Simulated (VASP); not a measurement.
# KF in VASP: a series of runs, part 2 of 2

VASP 6.6.1.

## 4. Electric field gradients, r2SCAN (xy shear strain of +3 %)

File POSCAR:

```
KF
1.0
    0.0398162011      2.6544134050      2.6544134050
    2.6544134050      0.0398162011      2.6544134050
    2.6942296061      2.6942296061      0.0000000000
K F
1 1
Direct
    0.0000000000      0.0000000000      0.0000000000
    0.5000000000      0.5000000000      0.5000000000
```

File INCAR.step1:

```
PREC = Accurate ; ENCUT = 520
ISMEAR = -1 ; SIGMA = 0.02
LREAL = F ; LASPH = T
NELM = 100 ; NBANDS = 15
GGA = PE ; ALGO = Normal
EDIFF = 1E-4 ; LWAVE = T
LCHARG = F
```

File INCAR.step2:

```
PREC = Accurate ; ENCUT = 520
EDIFF = 1E-8 ; ISMEAR = -1
SIGMA = 0.02 ; LREAL = F
LASPH = T ; NELM = 100
ALGO = Normal ; ISIF = 2
LWAVE = F ; LCHARG = F
METAGGA = R2SCAN ; LMIXTAU = T
LEFG = T ; NBANDS = 15
ISTART = 1
```

File KPOINTS:

```
Automatic mesh
0
Gamma
  9 9 9
```

Potentials or basis: VASP PAW PBE potentials, release 64 (K_sv, F).

Started as:

```console
> cat potpaw_PBE.64/K_sv/POTCAR potpaw_PBE.64/F/POTCAR > POTCAR
> cp INCAR.step1 INCAR
> mpirun -np 1 vasp_std > vasp.out
> cp INCAR.step2 INCAR
> mpirun -np 1 vasp_std > vasp.out
```

OUTCAR:

```text
PREC = Accurate
   ENCUT = 520
   EDIFF = 1E-8
   ISMEAR = -1
   LREAL = F
   LASPH = T
   NELM = 100
   ISIF = 2
   METAGGA = R2SCAN
   ISTART = 1

 ion  position               nearest neighbor table
   1  0.000  0.000  0.000-   2 2.65   2 2.65   2 2.65   2 2.65   2 2.65   2 2.65
   2  0.500  0.500  0.500-   1 2.65   1 2.65   1 2.65   1 2.65   1 2.65   1 2.65

  LATTYP: Found a body centered orthorhombic cell.
 ALAT       =     3.6975988259
 B/A-ratio  =     1.0304568528
 C/A-ratio  =     1.4357498095

  Lattice vectors:

 A1 = (   2.6544134050,   0.0398162011,  -2.6544134050)
 A2 = (  -2.6544134050,  -0.0398162011,  -2.6544134050)
 A3 = (   0.0398162011,   2.6544134050,   2.6544134050)

Analysis of symmetry for initial positions (statically):
=====================================================================
 Subroutine PRICEL returns:
 Original cell was already a primitive cell.

[... 622 lines left out ...]
  volume of cell :       37.40
      direct lattice vectors                 reciprocal lattice vectors
     0.039816201  2.654413405  2.654413405    -0.191234045  0.191234045  0.188365535
     2.654413405  0.039816201  2.654413405     0.191234045 -0.191234045  0.188365535
     2.694229606  2.694229606  0.000000000     0.185581807  0.185581807 -0.188365535

 POSITION                                       TOTAL-FORCE (eV/Angst)
 -----------------------------------------------------------------------------------
      0.00000      0.00000      0.00000        -0.000000      0.000000      0.000000
      2.69423      2.69423      2.65441         0.000000     -0.000000      0.000000
 -----------------------------------------------------------------------------------
    total drift:                                0.000000      0.000000      0.000000

  FREE ENERGIE OF THE ION-ELECTRON SYSTEM (eV)
  ---------------------------------------------------
  free  energy   TOTEN  =       -14.9713189569 eV

  energy  without entropy=      -14.9713189569  energy(sigma->0) =      -14.97131896

 Electric field gradients (V/A^2)
---------------------------------------------------------------------
 ion       V_xx      V_yy      V_zz      V_xy      V_xz      V_yz
---------------------------------------------------------------------
   1       0.040     0.040    -0.081    -3.168     0.000     0.000
   2      -0.017    -0.017     0.034     0.649     0.008     0.008
---------------------------------------------------------------------

 Electric field gradients after diagonalization (V/A^2)
 (convention: |V_zz| > |V_xx| > |V_yy|)
----------------------------------------------------------------------
 ion       V_xx      V_yy      V_zz     asymmetry (V_yy - V_xx)/ V_zz
----------------------------------------------------------------------
   1      -3.127    -0.081     3.208       0.950
   2       0.632     0.034    -0.666       0.898
----------------------------------------------------------------------

           NMR quadrupolar parameters

 Cq : quadrupolar parameter    Cq=e*Q*V_zz/h
 eta: asymmetry parameters     (V_yy - V_xx)/ V_zz
 Q  : nuclear electric quadrupole moment in mb (millibarn)
----------------------------------------------------------------------
 ion       Cq(MHz)       eta       Q (mb)
----------------------------------------------------------------------
   1       0.008       0.950       1.000
   2      -0.002       0.898       1.000
----------------------------------------------------------------------
```

OSZICAR.step1:

```text
N       E                     dE             d eps       ncg     rms          rms(c)
DAV:   1     0.111096247836E+03    0.11110E+03   -0.83216E+03  3766   0.104E+03
DAV:   2    -0.508113496244E+01   -0.11618E+03   -0.10707E+03  4938   0.285E+02
DAV:   3    -0.941299584406E+01   -0.43319E+01   -0.43134E+01  4978   0.492E+01
DAV:   4    -0.953631166472E+01   -0.12332E+00   -0.12331E+00  4960   0.773E+00
DAV:   5    -0.953786594707E+01   -0.15543E-02   -0.15543E-02  5146   0.753E-01    0.636E+00
DAV:   6    -0.830887379830E+01    0.12290E+01   -0.34668E+00  3981   0.150E+01    0.414E+00
DAV:   7    -0.828110742597E+01    0.27766E-01   -0.66668E-02  4646   0.224E+00    0.233E+00
DAV:   8    -0.827724459931E+01    0.38628E-02   -0.50078E-02  4142   0.222E+00    0.194E-01
DAV:   9    -0.827878145658E+01   -0.15369E-02   -0.39306E-03  4996   0.519E-01    0.124E-01
DAV:  10    -0.827933187548E+01   -0.55042E-03   -0.47515E-04  4037   0.190E-01    0.597E-02
DAV:  11    -0.827945438169E+01   -0.12251E-03   -0.12618E-04  4004   0.951E-02    0.201E-02
DAV:  12    -0.827945226275E+01    0.21189E-05   -0.12213E-05  2764   0.372E-02
   1 F= -.82794523E+01 E0= -.82794523E+01  d E =-.123410E-12
```

Wall time 3.5 min (1 thread of Intel Xeon Platinum 8488C (Sapphire Rapids), shared host); peak memory 0.21 GiB.

Results:

| Item | Value |
| --- | --- |
| Free energy | -14.9713 eV |
| Pressure | 0.1 GPa |
| Band gap on the k mesh | 6.92 eV |
| Largest electric field gradient by atom | K +3.2; F -0.7 V/Å² |

Electric field gradients, principal values (V/Å²):
```tsv
atom	least	middle	greatest (by size)
1 K	-0.081	-3.127	3.208
2 F	0.034	0.632	-0.666
```

Caveat: the cell differs from its parent crystal (xy shear strain of +3 %); without QUAD_EFG the Cq values of the log hold for a quadrupole moment of 1 mb, not for the nuclei; the PAW data sets were made with another functional, which shifts forces and pressure a little.

## 5. Electric field gradients, r2SCAN (atom 2 (F) moved by [0.035355, 0.035355, 0.0] A)

File POSCAR:

```
KF
1.0
    0.0000000000      2.6544134050      2.6544134050
    2.6544134050      0.0000000000      2.6544134050
    2.6544134050      2.6544134050      0.0000000000
K F
1 1
Direct
    0.0000000000      0.0000000000      0.0000000000
    0.5000000000      0.5000000000      0.5133193269
```

File INCAR.step1:

```
PREC = Accurate
ENCUT = 520
ISMEAR = -1
SIGMA = 0.02
LREAL = F
LASPH = T
NELM = 60
NBANDS = 15
GGA = PE
ALGO = Normal
EDIFF = 1E-4
LWAVE = T
LCHARG = F
```

File INCAR.step2:

```
PREC = Accurate
ENCUT = 520
EDIFF = 1E-8
ISMEAR = -1
SIGMA = 0.02
LREAL = F
LASPH = T
NELM = 60
ALGO = Normal
ISIF = 2
LWAVE = F
LCHARG = F
METAGGA = R2SCAN
LMIXTAU = T
LEFG = T
NBANDS = 15
ISTART = 1
```

KPOINTS is that of step 4.

Potentials or basis: VASP PAW PBE potentials, release 64 (K_sv, F).

Started as:

```console
> cat potpaw_PBE.64/K_sv/POTCAR potpaw_PBE.64/F/POTCAR > POTCAR
> cp INCAR.step1 INCAR
> mpirun -np 1 vasp_std > vasp.out
> cp INCAR.step2 INCAR
> mpirun -np 1 vasp_std > vasp.out
```

OUTCAR:

```text
PREC = Accurate
   ENCUT = 520
   EDIFF = 1E-8
   ISMEAR = -1
   LREAL = F
   LASPH = T
   NELM = 60
   ISIF = 2
   METAGGA = R2SCAN
   ISTART = 1

 ion  position               nearest neighbor table
   1  0.000  0.000  0.000-   2 2.62   2 2.62   2 2.65   2 2.65   2 2.69   2 2.69
   2  0.500  0.500  0.513-   1 2.62   1 2.62   1 2.65   1 2.65   1 2.69   1 2.69

  LATTYP: Found a face centered cubic cell.
 ALAT       =     5.3088268100

  Lattice vectors:

 A1 = (   0.0000000000,   2.6544134050,   2.6544134050)
 A2 = (   2.6544134050,   0.0000000000,   2.6544134050)
 A3 = (   2.6544134050,   2.6544134050,   0.0000000000)

Analysis of symmetry for initial positions (statically):
=====================================================================
 Subroutine PRICEL returns:
 Original cell was already a primitive cell.

 Routine SETGRP: Setting up the symmetry group for a
 face centered cubic supercell.

 Subroutine GETGRP returns: Found  4 space group operations
 (whereof  4 operations were pure point group operations)
 out of a pool of 48 trial point group operations.

The static configuration has the point symmetry C_2v.

Analysis of symmetry for dynamics (positions and initial velocities):
=====================================================================
 Subroutine PRICEL returns:
 Original cell was already a primitive cell.

 Routine SETGRP: Setting up the symmetry group for a
 face centered cubic supercell.

 Subroutine GETGRP returns: Found  4 space group operations
 (whereof  4 operations were pure point group operations)
 out of a pool of 48 trial point group operations.

The dynamic configuration has the point symmetry C_2v.

 Subroutine INISYM returns: Found  4 space group operations
 (whereof  4 operations are pure point group operations),
 and found     1 'primitive' translations

----------------------------------------------------------------------------------------

                                     Primitive cell

  volume of cell :      37.4055

  direct lattice vectors                    reciprocal lattice vectors
     0.000000000  2.654413405  2.654413405    -0.188365535  0.188365535  0.188365535
     2.654413405  0.000000000  2.654413405     0.188365535 -0.188365535  0.188365535
     2.654413405  2.654413405  0.000000000     0.188365535  0.188365535 -0.188365535

  length of vectors
     3.753907437  3.753907437  3.753907437     0.326258676  0.326258676  0.326258676

  position of ions in fractional coordinates (direct lattice)
     0.000000000  0.000000000  0.000000000
     0.500000000  0.500000000  0.513319327

  ion indices of the primitive-cell ions
   primitive index   ion index
                 1           1
                 2           2

----------------------------------------------------------------------------------------

 KPOINTS: Automatic mesh

Automatic generation of k-mesh.
 Grid dimensions read from file:
 generate k-points for:    9    9    9

 Generating k-lattice:

  Cartesian coordinates                     Fractional coordinates (reciprocal lattice)
    -0.020929504  0.020929504  0.020929504     0.111111111  0.000000000  0.000000000
[... 75 lines left out ...]
   EFERMI_NEDOS =   21; number of points for ismear=-14 and -15
   IALGO  =     38    algorithm
   IMIX   =      4    mixing-type and parameters
     AMIX     =   0.40;   BMIX     =  1.00
     AMIX_MAG =   1.60;   BMIX_MAG =  1.00
  volume/ion in A,a.u.               =      18.70       126.21
  Fermi-wavevector in a.u.,A,eV,Ry     =   1.233492  2.330962 20.701292  1.521502
  Thomas-Fermi vector in A             =   2.368220
   LORBIT       =      0    0 simple, 1 ext, 2 COOP (PROOUT), +10 PAW based schemes
   METAGGA = R2SCAN    functional components
   LHFCALC =     F    Hartree Fock is set to
   AEXX    =    0.0000 exact exchange contribution
   IVDW    =     0    specifies the selected vdW correction
   LEPSILON=     F    determine dielectric tensor
   LRPA    =     F    only Hartree local field effects (RPA)
 non-spin polarized calculation
  energy-cutoff  :      520.00
  volume of cell :       37.41
 maximum number of plane-waves:      1022
   NGX = 13   NGY = 13   NGZ = 13

 number of electron      16.0000005 magnetization

 Free energy of the ion-electron system (eV)
  ---------------------------------------------------
  ext. energy  EPLUGINS =         0.00000000
  ---------------------------------------------------
  free energy    TOTEN  =       -14.97023969 eV

  energy without entropy =      -14.97023969  energy(sigma->0) =      -14.97023969

 E-fermi :  -2.7534     XC(G=0):  -8.9973

 val. band max:       -3.3003867798   @ k =   0.0000   0.0000   0.0000
 cond. band min:       3.6362970488   @ k =   0.0000   0.0000   0.0000
 fundamental gap:      6.9366838286
 Fermi energy:        -2.7533589082

 k-point     1 :       0.0000    0.0000    0.0000
  band No.  band energies     occupation
      1     -30.3655      2.00000
      2     -23.0990      2.00000
      3     -12.8362      2.00000
      4     -12.8362      2.00000
      5     -12.8359      2.00000
      6      -3.3010      2.00000
      7      -3.3009      2.00000
      8      -3.3004      2.00000
      9       3.6363      0.00000
     10       8.2087      0.00000
     11       8.2134      0.00000
     12       8.2140      0.00000
     13      10.0999      0.00000
     14      10.1041      0.00000
[... 401 lines left out ...]
      2     -23.1898      2.00000
      3     -13.1321      2.00000
      4     -12.9326      2.00000
      5     -12.8856      2.00000
      6      -4.0110      2.00000
      7      -3.6376      2.00000
      8      -3.6094      2.00000
      9       6.5573      0.00000
     10       7.8754      0.00000
     11       9.6549      0.00000
     12       9.8833      0.00000
     13      11.9664      0.00000
     14      12.3172      0.00000
     15      13.8671      0.00000

 [... further k-points ...]
[... 5 lines left out ...]
  --------------------------------------------------------------------------------------
  -------------------------------------------------------------------------------------
  Total        0.0533120      0.0533120      0.0345095     -0.0042271      0.0000000      0.0000000
  in kB        2.2834921      2.2834921      1.4781314     -0.1810589      0.0000000      0.0000000
  external PRESSURE =       2.0150386 kB  Pullay stress =       0.0000000 kB

 VOLUME and BASIS-vectors are now :
 -----------------------------------------------------------------------------
  energy-cutoff  :      520.00
  volume of cell :       37.41
      direct lattice vectors                 reciprocal lattice vectors
     0.000000000  2.654413405  2.654413405    -0.188365535  0.188365535  0.188365535
     2.654413405  0.000000000  2.654413405     0.188365535 -0.188365535  0.188365535
     2.654413405  2.654413405  0.000000000     0.188365535  0.188365535 -0.188365535

 POSITION                                       TOTAL-FORCE (eV/Angst)
 -----------------------------------------------------------------------------------
      0.00000      0.00000      0.00000         0.066140      0.066140      0.000000
      2.68977      2.68977      2.65441        -0.066140     -0.066140     -0.000000
 -----------------------------------------------------------------------------------
    total drift:                               -0.001012     -0.001012     -0.000001

  FREE ENERGIE OF THE ION-ELECTRON SYSTEM (eV)
  ---------------------------------------------------
  free  energy   TOTEN  =       -14.9702396890 eV

  energy  without entropy=      -14.9702396890  energy(sigma->0) =      -14.97023969

 Electric field gradients (V/A^2)
---------------------------------------------------------------------
 ion       V_xx      V_yy      V_zz      V_xy      V_xz      V_yz
---------------------------------------------------------------------
   1      -0.096    -0.096     0.192     0.164     0.000     0.000
   2      -0.046    -0.046     0.093     0.073     0.005     0.005
---------------------------------------------------------------------

 Electric field gradients after diagonalization (V/A^2)
 (convention: |V_zz| > |V_xx| > |V_yy|)
----------------------------------------------------------------------
 ion       V_xx      V_yy      V_zz     asymmetry (V_yy - V_xx)/ V_zz
----------------------------------------------------------------------
   1       0.192     0.068    -0.260       0.476
   2       0.093     0.026    -0.119       0.569
----------------------------------------------------------------------

           NMR quadrupolar parameters

 Cq : quadrupolar parameter    Cq=e*Q*V_zz/h
 eta: asymmetry parameters     (V_yy - V_xx)/ V_zz
 Q  : nuclear electric quadrupole moment in mb (millibarn)
----------------------------------------------------------------------
 ion       Cq(MHz)       eta       Q (mb)
----------------------------------------------------------------------
   1      -0.001       0.476       1.000
   2      -0.000       0.569       1.000
----------------------------------------------------------------------
```

Run time: 3.5 min. Hardware: 1 thread of Intel Xeon Platinum 8488C (Sapphire Rapids), shared host; peak memory 0.21 GiB.

Results:

```
Free energy                             : -14.9702 eV
Pressure                                : 0.2 GPa
Largest force                           : 0.094 eV/Å
Band gap on the k mesh                  : 6.94 eV
Largest electric field gradient by atom : K -0.26; F -0.12 V/Å²
```

Forces in eV/Å, atoms in the order of the input:
```
K    0.066  0.066  0.000
F   -0.066 -0.066  0.000
```

Caveat: the cell differs from its parent crystal (atom 2 (F) moved by [0.035355, 0.035355, 0.0] A); without QUAD_EFG the Cq values of the log hold for a quadrupole moment of 1 mb, not for the nuclei; the PAW data sets were made with another functional, which shifts forces and pressure a little.

## 6. Summary

```tsv
cell	k mesh	gap on the mesh (eV)	pressure (GPa)
a = 3.794, b = 3.794, c = 3.681 Å, angles 61.0, 61.0, 58.0°, 2 atoms, atomic positions A	9 × 9 × 9	6.88	0.5
a = 3.754 Å, angles 60.0°, 2 atoms, atomic positions A	13 × 13 × 13	6.94	0.2
a = 3.754, b = 3.754, c = 3.810 Å, angles 59.5, 59.5, 59.0°, 2 atoms, atomic positions A	9 × 9 × 9	6.92	0.1
a = 3.754 Å, angles 60.0°, 2 atoms, atomic positions B	9 × 9 × 9	6.94	0.2
```

Alike in all rows: task electric field gradients; level r2SCAN; potentials or basis VASP PAW PBE potentials, release 64 (K_sv, F); no spin polarisation; cutoff (eV) 520; smearing fermi-dirac 0.02 eV.

Caveats: the PAW data sets were made with another functional, which shifts forces and pressure a little; an odd mesh through Γ misses points on the zone boundary, where band edges can lie (at least some runs).

Total energies depend on the potentials used, so only differences within one code and one set of settings carry meaning.
